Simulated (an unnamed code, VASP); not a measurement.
**Two plane-wave programs on CoSi**

```xyz
8
Lattice="4.3832 0.0000 0.0000 0.0000 4.3832 0.0000 0.0000 0.0000 4.3832" Properties=species:S:1:pos:R:3 pbc="T T T"
Co    0.6385    0.6385    0.6385
Co    1.5531    3.7447    2.8301
Co    2.8301    1.5531    3.7447
Co    3.7447    2.8301    1.5531
Si    3.6977    3.6977    3.6977
Si    2.8771    0.6855    1.5061
Si    1.5061    2.8771    0.6855
Si    0.6855    1.5061    2.8771
```

Alike in both runs: functional r2SCAN; k mesh 8 × 8 × 8; occupations gaussian, width 0.05 eV; no spin polarisation.

The unnamed code relaxed the structure, and its values are those at the end. VASP's run is a single point on that final structure, the one shown.

|  | VASP | unnamed code |
| --- | --- | --- |
| version | VASP 6.6.1 | unnamed code |
| potentials or method | VASP PAW PBE potentials, release 64 (Co, Si) | scalar-relativistic, plane waves, PAW |
| plane-wave cutoff (eV) | 520 | 500 |
| valence electrons in the cell | 52 | 84 |

```csv
,VASP,unnamed code,unnamed code less VASP
gap on the k mesh at the Fermi level (eV),none,none,-
pressure (GPa),0.1,0.0,-0.14
```

VASP's potentials were made for PBE, not for r2SCAN. A gap of «none» marks a metal or a gap that the smearing closes. VASP's potentials hold 52 valence electrons a cell and the unnamed code's 84, so a difference there can come from the potentials and not from the codes.

Time and hardware:

|  | unnamed code | VASP |
| --- | --- | --- |
| wall time | 56 s | not given |
| run on | 4 threads | 1 core |
| processor | Intel Xeon at 2.5 GHz (Skylake/Cascade Lake) | Intel Xeon 8259CL |
| launch command | `dft run input.yaml --threads 4 --pin off --max-ram 10240MiB --backend cpu --events-out ev --progress --plain --runs-dir out` | `mpirun -np 1 vasp_std > vasp.out` |

Each run was timed once on a host shared with other jobs, which can slow it. The unnamed code's time covers its whole relaxation, of 3 steps. The unnamed code was a development build.
